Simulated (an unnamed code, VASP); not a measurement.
# TePb in VASP and in the unnamed code

```
CELL_PARAMETERS angstrom
0.00000 3.19044 3.19044
3.19044 0.00000 3.19044
3.19044 3.19044 0.00000
ATOMIC_POSITIONS crystal
Pb 0.00000 0.00000 0.00000
Te 0.50000 0.50000 0.50000
```

Alike in both runs: functional LDA; k mesh 8 × 8 × 8; occupations gaussian, width 0.02 eV; no spin polarisation.

The unnamed code relaxed the structure, and its values are those at the end. VASP's run is a single point on that final structure, the one shown.

|  | VASP | unnamed code |
| --- | --- | --- |
| version | VASP 6.6.1 | unnamed code |
| potentials or method | VASP PAW LDA potentials, release 64 (Pb_d, Te), cutoff 500 eV | scalar-relativistic, plane waves, PAW |
| valence electrons in the cell | 20 | 30 |

```tsv
	VASP	unnamed code	unnamed code less VASP
gap on the k mesh at the Fermi level (eV)	0.55	0.58	+0.022
least direct gap on the mesh (eV)	0.55	0.58	+0.022
pressure (GPa)	0.1	0.0	-0.07
```

LDA's correlation is that of Perdew and Zunger in VASP and of Perdew and Wang (1992) in the unnamed code. VASP's potentials hold 20 valence electrons a cell and the unnamed code's 30, so a difference there can come from the potentials and not from the codes.

Neither program's run includes spin-orbit coupling.

How long it took:

- unnamed code: 3.2 s of wall time on 4 threads of an Intel Xeon Platinum 8559C (Emerald Rapids), started by `dft run input.yaml --threads 4 --pin off --max-ram 12288MiB --backend cpu --events-out ev --progress --plain --runs-dir out`.

Each run was timed once on a shared host, so it is rough. The unnamed code's time covers its whole relaxation, of 5 steps. The unnamed code was a development build.
